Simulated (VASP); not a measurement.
# PaTe (R-3m) in VASP: notebook

Runs on PaTe. Level: PBE+U. Tasks: single point.

Program: VASP 6.6.1. These are calculated values, not measurements. Logs are shortened: lines on timing, memory, paths and dates and some standing lists are left out, and cuts for length are marked.

### 1 The cell of the first run

It takes space group R-3m (No. 166, trigonal). The conventional cell has a = 4.314 Å, b = 4.314 Å, c = 11.891 Å, α = 90.00°, β = 90.00°, γ = 120.00°. Pa (site symmetry -3m) has 6 Te at 3.18 Å and 6 Pa at 4.31 Å within 4.4 Å. Te (site symmetry -3m) has 6 Pa at 3.18 Å and 6 Te at 4.31 Å within 4.4 Å.

### 2 Single point, PBE+U, collinear spin (31.94 Å³/atom)

The input, INCAR:

```
SYSTEM = PaTe
ALGO = Normal
EDIFF = 1E-6
ENCUT = 520
GGA = PE
ISIF = 2
ISMEAR = 0
ISPIN = 2
LASPH = .True.
LCHARG = .True.
LDAU = .True.
LDAUJ = 0 0
LDAUL = 3 -1
LDAUPRINT = 1
LDAUTYPE = 2
LDAUU = 3 0
LELF = .True.
LMAXMIX = 6
LORBIT = 11
LREAL = .False.
LVHAR = .True.
LWAVE = .False.
MAGMOM = 1.78 -0.04
NBANDS = 20
NELM = 150
PREC = Accurate
SIGMA = 0.05
```

The input, KPOINTS:

```
k-points
0
Gamma
  8 8 8
  0 0 0
```

The input, POSCAR:

```
PaTe
1.0
    2.1567809185      1.2452180440      3.9638328954
   -2.1567809185      1.2452180440      3.9638328954
    0.0000000000     -2.4904360877      3.9638328955
Pa Te
1 1
Direct
    0.5000000000      0.5000000000      0.5000000000
    0.0000000000      0.0000000000      0.0000000000
```

Potentials or basis: VASP PAW PBE potentials, release 64 (Pa, Te).

The run is started by

```bash
$ cat potpaw_PBE.64/Pa/POTCAR potpaw_PBE.64/Te/POTCAR > POTCAR
$ mpirun -np 1 vasp_std > vasp.out
```

OUTCAR:

```text
SYSTEM = PaTe
   EDIFF = 1E-6
   ENCUT = 520
   GGA = PE
   ISIF = 2
   ISMEAR = 0
   ISPIN = 2
   LASPH = .True.
   LORBIT = 11
   LREAL = .False.
   NELM = 150
   PREC = Accurate

 ion  position               nearest neighbor table
   1  0.500  0.500  0.500-   2 3.18   2 3.18   2 3.18   2 3.18   2 3.18   2 3.18
   2  0.000  0.000  0.000-   1 3.18   1 3.18   1 3.18   1 3.18   1 3.18   1 3.18

  LATTYP: Found a trigonal (rhomboedric) cell.
 ALAT       =     4.6812651207
 COS(alpha) =     0.5754629623

  Lattice vectors:

 A1 = (   2.1567809185,   1.2452180440,   3.9638328954)
 A2 = (  -2.1567809185,   1.2452180440,   3.9638328954)
 A3 = (   0.0000000000,  -2.4904360877,   3.9638328955)

Analysis of symmetry for initial positions (statically):
=====================================================================
 Subroutine PRICEL returns:
 Original cell was already a primitive cell.

 Routine SETGRP: Setting up the symmetry group for a
 trigonal (rhombohedral) supercell.

 Subroutine GETGRP returns: Found 12 space group operations
 (whereof 12 operations were pure point group operations)
 out of a pool of 12 trial point group operations.

The static configuration has the point symmetry D_3d.

Analysis of symmetry for dynamics (positions and initial velocities):
=====================================================================
 Subroutine PRICEL returns:
 Original cell was already a primitive cell.

 Routine SETGRP: Setting up the symmetry group for a
 trigonal (rhombohedral) supercell.

 Subroutine GETGRP returns: Found 12 space group operations
 (whereof 12 operations were pure point group operations)
 out of a pool of 12 trial point group operations.

The dynamic configuration has the point symmetry D_3d.

Analysis of structural, dynamic, and magnetic symmetry:
=====================================================================
 Subroutine PRICEL returns:
 Original cell was already a primitive cell.

 Routine SETGRP: Setting up the symmetry group for a
 trigonal (rhombohedral) supercell.

 Subroutine GETGRP returns: Found 12 space group operations
 (whereof 12 operations were pure point group operations)
 out of a pool of 12 trial point group operations.

The overall configuration has the point symmetry D_3d.

 Subroutine INISYM returns: Found 12 space group operations
 (whereof 12 operations are pure point group operations),
 and found     1 'primitive' translations

----------------------------------------------------------------------------------------

                                     Primitive cell

  volume of cell :      63.8731

  direct lattice vectors                    reciprocal lattice vectors
     2.156780918  1.245218044  3.963832895     0.231826977  0.133845367  0.084093690
    -2.156780918  1.245218044  3.963832895    -0.231826977  0.133845367  0.084093690
     0.000000000 -2.490436088  3.963832895     0.000000000 -0.267690735  0.084093690

  length of vectors
     4.681265121  4.681265121  4.681265121     0.280588806  0.280588806  0.280588806

  position of ions in fractional coordinates (direct lattice)
     0.500000000  0.500000000  0.500000000
     0.000000000  0.000000000  0.000000000

  ion indices of the primitive-cell ions
   primitive index   ion index
                 1           1
                 2           2

----------------------------------------------------------------------------------------

 KPOINTS: k-points

Automatic generation of k-mesh.
 Grid dimensions read from file:
 generate k-points for:    8    8    8

 Generating k-lattice:

[... 57 lines left out ...]
   LSORBIT =      F    spin-orbit coupling
   LASPH  =      T    aspherical Exc in radial PAW
   ENCUT  =  520.0 eV  38.22 Ry    6.18 a.u.   8.70  8.70  8.70*2*pi/ulx,y,z
   NELM   =    150;   NELMIN=  2; NELMDL= -5     # of ELM steps
   EDIFF  = 0.1E-05   stopping-criterion for ELM
   LREAL  =      F    real-space projection
   EDIFFG = 0.1E-04   stopping-criterion for IOM
   NSW    =      0    number of steps for IOM
   IBRION =     -1    ionic relax: 0-MD 1-quasi-New 2-CG
   NFREE  =      0    steps in history (QN), initial steepest desc. (CG)
   ISIF   =      2    stress and relaxation
   ISYM   =      2    0-nonsym 1-usesym 2-fastsym
   POTIM  = 0.5000    time-step for ionic-motion
   TEBEG  =    0.0;   TEEND  =   0.0 temperature during run
   PSTRESS=    0.0 pullay stress
   NELECT =      19.0000    total number of electrons
   NUPDOWN=      -1.0000    fix difference up-down
   EMIN   =  10.00;   EMAX   =-10.00  energy-range for DOS
[... 5 lines left out ...]
     AMIX     =   0.40;   BMIX     =  1.00
     AMIX_MAG =   1.60;   BMIX_MAG =  1.00
  volume/ion in A,a.u.               =      31.94       215.52
  Fermi-wavevector in a.u.,A,eV,Ry     =   1.092832  2.065153 16.249187  1.194282
  Thomas-Fermi vector in A             =   2.229105
   LORBIT       =     11    0 simple, 1 ext, 2 COOP (PROOUT), +10 PAW based schemes
 LDA+U is selected, type is set to LDAUTYPE =  2
   angular momentum for each species LDAUL =     3   -1
   U (eV)           for each species LDAUU =   3.0  0.0
   J (eV)           for each species LDAUJ =   0.0  0.0
   GGA     = PE    functional components
   LHFCALC =     F    Hartree Fock is set to
   AEXX    =    0.0000 exact exchange contribution
   IVDW    =     0    specifies the selected vdW correction
   LEPSILON=     F    determine dielectric tensor
   LRPA    =     F    only Hartree local field effects (RPA)
 spin polarized calculation
 Gauss-broadening in eV      SIGMA  =   0.05
  energy-cutoff  :      520.00
  volume of cell :       63.87
 maximum number of plane-waves:      1736
   NGX = 17   NGY = 17   NGZ = 17

atom =   1  type =  1  l = 3

 onsite density matrix

spin component  1

  0.0182 -0.0000 -0.0000  0.0042 -0.0000  0.0000  0.0000
 -0.0000  0.3769 -0.0000 -0.0000 -0.3696 -0.0000 -0.0000
 -0.0000 -0.0000  0.3845 -0.0000  0.0000 -0.3696  0.0000
  0.0042 -0.0000 -0.0000  0.0112  0.0000  0.0000 -0.0000
 -0.0000 -0.3696  0.0000  0.0000  0.3845 -0.0000  0.0000
  0.0000 -0.0000 -0.3696  0.0000 -0.0000  0.3769 -0.0000
  0.0000 -0.0000  0.0000 -0.0000  0.0000 -0.0000  0.0138

spin component  2

  0.0136 -0.0000  0.0000  0.0051  0.0000  0.0000  0.0000
 -0.0000  0.0157  0.0000  0.0000 -0.0046 -0.0000 -0.0000
  0.0000  0.0000  0.0107 -0.0000  0.0000 -0.0046 -0.0000
  0.0051  0.0000 -0.0000  0.0092  0.0000  0.0000 -0.0000
  0.0000 -0.0046  0.0000  0.0000  0.0107  0.0000  0.0000
  0.0000 -0.0000 -0.0046  0.0000  0.0000  0.0157 -0.0000
  0.0000 -0.0000 -0.0000 -0.0000  0.0000 -0.0000  0.0091

 occupancies and eigenvectors

  o =  0.0058  v =  0.0000  0.0000  0.0000  0.0000  0.0000  0.0000  0.0000  0.5461  0.0000 -0.0000 -0.8377  0.0000  0.0000  0.0000      0.0000  0.0000  0.0000  0.0000  0.0000  0.0000  0.0000  0.0000  0.0000  0.0000  0.0000  0.0000  0.0000  0.0000
  o =  0.0080  v =  0.0000  0.0000  0.0000  0.0000  0.0000  0.0000  0.0000 -0.0000 -0.5118  0.0000 -0.0000 -0.8591  0.0000  0.0000      0.0000  0.0000  0.0000  0.0000  0.0000  0.0000  0.0000  0.0000  0.0000  0.0000  0.0000  0.0000  0.0000  0.0000
  o =  0.0080  v =  0.0000  0.0000  0.0000  0.0000  0.0000  0.0000  0.0000  0.0000 -0.0000 -0.8591  0.0000 -0.0000 -0.5118  0.0000      0.0000  0.0000  0.0000  0.0000  0.0000  0.0000  0.0000  0.0000  0.0000  0.0000  0.0000  0.0000  0.0000  0.0000
  o =  0.0091  v =  0.0000  0.0000  0.0000  0.0000  0.0000  0.0000  0.0000  0.0000  0.0000 -0.0000 -0.0000  0.0000 -0.0000  1.0000      0.0000  0.0000  0.0000  0.0000  0.0000  0.0000  0.0000  0.0000  0.0000  0.0000  0.0000  0.0000  0.0000  0.0000
  o =  0.0092  v =  0.4212  0.0000 -0.0000 -0.9070  0.0000  0.0000  0.0000  0.0000  0.0000  0.0000  0.0000  0.0000  0.0000  0.0000      0.0000  0.0000  0.0000  0.0000  0.0000  0.0000  0.0000  0.0000  0.0000  0.0000  0.0000  0.0000  0.0000  0.0000
  o =  0.0111  v =  0.0000 -0.7107  0.0000 -0.0000 -0.7035  0.0000  0.0000  0.0000  0.0000  0.0000  0.0000  0.0000  0.0000  0.0000      0.0000  0.0000  0.0000  0.0000  0.0000  0.0000  0.0000  0.0000  0.0000  0.0000  0.0000  0.0000  0.0000  0.0000
  o =  0.0111  v =  0.0000 -0.0000 -0.7035 -0.0000 -0.0000 -0.7107  0.0000  0.0000  0.0000  0.0000  0.0000  0.0000  0.0000  0.0000      0.0000  0.0000  0.0000  0.0000  0.0000  0.0000  0.0000  0.0000  0.0000  0.0000  0.0000  0.0000  0.0000  0.0000
  o =  0.0138  v =  0.0000 -0.0000  0.0000  0.0000 -0.0000  0.0000 -1.0000  0.0000  0.0000  0.0000  0.0000  0.0000  0.0000  0.0000      0.0000  0.0000  0.0000  0.0000  0.0000  0.0000  0.0000  0.0000  0.0000  0.0000  0.0000  0.0000  0.0000  0.0000
  o =  0.0169  v =  0.0000  0.0000  0.0000  0.0000  0.0000  0.0000  0.0000 -0.8377 -0.0000 -0.0000 -0.5461  0.0000  0.0000  0.0000      0.0000  0.0000  0.0000  0.0000  0.0000  0.0000  0.0000  0.0000  0.0000  0.0000  0.0000  0.0000  0.0000  0.0000
  o =  0.0185  v =  0.0000  0.0000  0.0000  0.0000  0.0000  0.0000  0.0000  0.0000  0.8591 -0.0000  0.0000 -0.5118  0.0000 -0.0000      0.0000  0.0000  0.0000  0.0000  0.0000  0.0000  0.0000  0.0000  0.0000  0.0000  0.0000  0.0000  0.0000  0.0000
  o =  0.0185  v =  0.0000  0.0000  0.0000  0.0000  0.0000  0.0000  0.0000 -0.0000  0.0000  0.5118 -0.0000 -0.0000 -0.8591 -0.0000      0.0000  0.0000  0.0000  0.0000  0.0000  0.0000  0.0000  0.0000  0.0000  0.0000  0.0000  0.0000  0.0000  0.0000
  o =  0.0202  v = -0.9070 -0.0000 -0.0000 -0.4212 -0.0000  0.0000 -0.0000  0.0000  0.0000  0.0000  0.0000  0.0000  0.0000  0.0000      0.0000  0.0000  0.0000  0.0000  0.0000  0.0000  0.0000  0.0000  0.0000  0.0000  0.0000  0.0000  0.0000  0.0000
  o =  0.7503  v = -0.0000 -0.7035 -0.0000 -0.0000  0.7107  0.0000  0.0000  0.0000  0.0000  0.0000  0.0000  0.0000  0.0000  0.0000      0.0000  0.0000  0.0000  0.0000  0.0000  0.0000  0.0000  0.0000  0.0000  0.0000  0.0000  0.0000  0.0000  0.0000
  o =  0.7503  v =  0.0000  0.0000 -0.7107  0.0000 -0.0000  0.7035 -0.0000  0.0000  0.0000  0.0000  0.0000  0.0000  0.0000  0.0000      0.0000  0.0000  0.0000  0.0000  0.0000  0.0000  0.0000  0.0000  0.0000  0.0000  0.0000  0.0000  0.0000  0.0000

 number of electron      19.0000001 magnetization       1.7325598

 Free energy of the ion-electron system (eV)
  ---------------------------------------------------
  ext. energy  EPLUGINS =         0.00000000
  ---------------------------------------------------
  free energy    TOTEN  =       -12.35321300 eV

  energy without entropy =      -12.34867728  energy(sigma->0) =      -12.35094514

 E-fermi :   9.1575     XC(G=0): -10.1110

 val. band max:        9.1488996855   @ k =   0.5000   0.3750   0.1250
 cond. band min:       9.1612849842   @ k =  -0.2500  -0.3750   0.1250
 fundamental gap:      0.0123852987
 Fermi energy:         9.1575157329

 spin component 1

 k-point     1 :       0.0000    0.0000    0.0000
  band No.  band energies     occupation
      1     -33.4604      1.00000
      2      -9.9744      1.00000
      3      -9.9744      1.00000
      4      -9.9058      1.00000
      5      -3.7137      1.00000
      6       6.2804      1.00000
[... 1097 lines left out ...]
     19      13.2835      0.00000
     20      13.8370      0.00000

 [... further k-points ...]

------------------------ aborting loop because EDIFF is reached ----------------------------------------

  FORCE on cell =-STRESS in cart. coord.  units (eV):
  Direction    XX          YY          ZZ          XY          YZ          ZX
  --------------------------------------------------------------------------------------
  -------------------------------------------------------------------------------------
  Total       -0.5317007     -0.5317007     -0.4283366      0.0000000      0.0000000      0.0000000
  in kB      -13.3370501    -13.3370501    -10.7442903      0.0000000      0.0000000      0.0000000
  external PRESSURE =     -12.4727968 kB  Pullay stress =       0.0000000 kB

 VOLUME and BASIS-vectors are now :
 -----------------------------------------------------------------------------
  energy-cutoff  :      520.00
  volume of cell :       63.87
      direct lattice vectors                 reciprocal lattice vectors
     2.156780918  1.245218044  3.963832895     0.231826977  0.133845367  0.084093690
    -2.156780918  1.245218044  3.963832895    -0.231826977  0.133845367  0.084093690
     0.000000000 -2.490436088  3.963832895     0.000000000 -0.267690735  0.084093690

 POSITION                                       TOTAL-FORCE (eV/Angst)
 -----------------------------------------------------------------------------------
      0.00000      0.00000      5.94575         0.000000     -0.000000      0.000000
      0.00000      0.00000      0.00000        -0.000000      0.000000     -0.000000
 -----------------------------------------------------------------------------------
    total drift:                                0.000000     -0.000000      0.000000

  FREE ENERGIE OF THE ION-ELECTRON SYSTEM (eV)
  ---------------------------------------------------
  free  energy   TOTEN  =       -12.3532129996 eV

  energy  without entropy=      -12.3486772805  energy(sigma->0) =      -12.35094514

 total charge

# of ion       s       p       d       f       tot
--------------------------------------------------
    1        2.099   5.802   0.951   1.640  10.492
    2        1.336   2.096   0.061   0.000   3.494
--------------------------------------------------
tot          3.435   7.898   1.012   1.640  13.985

 magnetization (x)

# of ion       s       p       d       f       tot
--------------------------------------------------
    1        0.017   0.025   0.094   1.475   1.611
    2       -0.007  -0.052   0.012   0.000  -0.047
--------------------------------------------------
tot          0.010  -0.027   0.106   1.475   1.564
```

Wall time 5 min (1 thread of Intel Xeon Platinum 8488C (Sapphire Rapids), shared host); peak memory 0.35 GiB.

Results:

- Free energy: -12.3532 eV
- Pressure: -1.2 GPa
- Net moment: 1.73 μB per cell
- Site moments: Pa +1.61; Te -0.05 μB
- Valence electrons inside the program's atomic spheres: Pa 10.49; Te 3.49

Levels at points of the mesh, in eV from the Fermi level:
Spin up:
```csv
k point,band 7,band 8,band 9,band 10,band 11,band 12,band 13,band 14
"(0.00, 0.00, 0.00)",-2.88,-2.86,-1.30,-0.27,-0.27,0.37,0.37,0.88
"(0.50, 0.00, 0.00)",-4.77,-4.15,-0.72,-0.45,0.92,1.19,1.40,1.82
"(0.50, 0.50, 0.00)",-3.15,-3.03,-2.26,-0.58,0.05,1.21,1.29,1.79
"(0.50, 0.50, 0.50)",-3.90,-3.90,-0.50,-0.50,0.56,1.60,1.62,1.62
```
Spin down:
```
           k point  band 7  band 8  band 9  band 10  band 11  band 12
(0.00, 0.00, 0.00)   -2.34   -2.34   -0.97     0.03     0.03     0.85
(0.50, 0.00, 0.00)   -4.63   -4.01    1.18     1.32     1.99     2.04
(0.50, 0.50, 0.00)   -3.06   -2.76   -1.97     1.64     1.83     2.26
(0.50, 0.50, 0.50)   -3.75   -3.75    0.98     1.98     2.03     2.03
```

Eigenvalues of the final occupation matrices:
```
    site  spin  trace                         eigenvalues
site 1 f     1   1.57  0.01 0.01 0.01 0.01 0.02 0.75 0.75
site 1 f     2   0.08  0.01 0.01 0.01 0.01 0.02 0.02 0.02
```

Caveat: spin-orbit coupling is left out, which moves the levels of the heavy elements; the U is typed as a test and isn't derived for this compound.

### 3 Single point, PBE+U, collinear spin

This run uses another cell than the first one, of 31.81 Å³/atom.

The input, INCAR:

```
SYSTEM = PaTe
ALGO = Normal
EDIFF = 1E-7
ENCUT = 520
GGA = PE
ISIF = 2
ISMEAR = 0
ISPIN = 2
LASPH = .True.
LCHARG = .False.
LDAU = .True.
LDAUJ = 0 0
LDAUL = 3 -1
LDAUPRINT = 1
LDAUTYPE = 2
LDAUU = 3 0
LMAXMIX = 6
LORBIT = 11
LREAL = .False.
LWAVE = .False.
MAGMOM = 1.75 0
NBANDS = 20
NELM = 150
PREC = Accurate
SIGMA = 0.05
```

KPOINTS is that of step 2.

The input, POSCAR:

```
PaTe
1.0
    2.1539128554      1.2435621670      3.9585618348
   -2.1539128554      1.2435621670      3.9585618348
    0.0000000000     -2.4871243337      3.9585618349
Pa Te
1 1
Direct
    0.5000000000      0.5000000000      0.5000000000
    0.0000000000      0.0000000000      0.0000000000
```

Potentials or basis: VASP PAW PBE potentials, release 64 (Pa, Te).

The run is started by

```bash
$ cat potpaw_PBE.64/Pa/POTCAR potpaw_PBE.64/Te/POTCAR > POTCAR
$ mpirun -np 1 vasp_std > vasp.out
```

Wall time 4.8 min (1 thread of Intel Xeon Platinum 8488C (Sapphire Rapids), shared host); peak memory 0.34 GiB.

The run converged. Its results:

| Property | Result |
| --- | --- |
| Free energy | -12.3550 eV |
| Pressure | -1.0 GPa |
| Net moment | 1.72 μB per cell |
| Site moments | Pa +1.60; Te -0.05 μB |
| Valence electrons inside the program's atomic spheres | Pa 10.49; Te 3.50 |

Stress tensor (GPa, compression positive):
```
-1.14  0.00  0.00
 0.00 -1.14  0.00
 0.00  0.00 -0.85
```

Levels at points of the mesh, in eV from the Fermi level:
Spin up:
```csv
k point,band 7,band 8,band 9,band 10,band 11,band 12,band 13,band 14
"(0.00, 0.00, 0.00)",-2.88,-2.86,-1.31,-0.28,-0.28,0.37,0.37,0.89
"(0.50, 0.00, 0.00)",-4.78,-4.17,-0.71,-0.45,0.92,1.18,1.39,1.82
"(0.50, 0.50, 0.00)",-3.15,-3.03,-2.27,-0.58,0.06,1.22,1.29,1.79
"(0.50, 0.50, 0.50)",-3.91,-3.91,-0.49,-0.49,0.56,1.61,1.62,1.62
```
Spin down:
```tsv
k point	band 7	band 8	band 9	band 10	band 11	band 12
(0.00, 0.00, 0.00)	-2.35	-2.35	-0.98	0.03	0.03	0.84
(0.50, 0.00, 0.00)	-4.65	-4.02	1.17	1.32	1.97	2.02
(0.50, 0.50, 0.00)	-3.06	-2.76	-1.99	1.65	1.83	2.25
(0.50, 0.50, 0.50)	-3.76	-3.76	0.97	1.98	2.04	2.04
```

Eigenvalues of the final occupation matrices:
```tsv
site	spin	trace	eigenvalues
site 1 f	1	1.56	0.01 0.01 0.01 0.01 0.02 0.75 0.75
site 1 f	2	0.09	0.01 0.01 0.01 0.01 0.02 0.02 0.02
```

Caveat: spin-orbit coupling is left out, which moves the levels of the heavy elements; the U is typed as a test and isn't derived for this compound.

(Continued in part 2 of 2.)
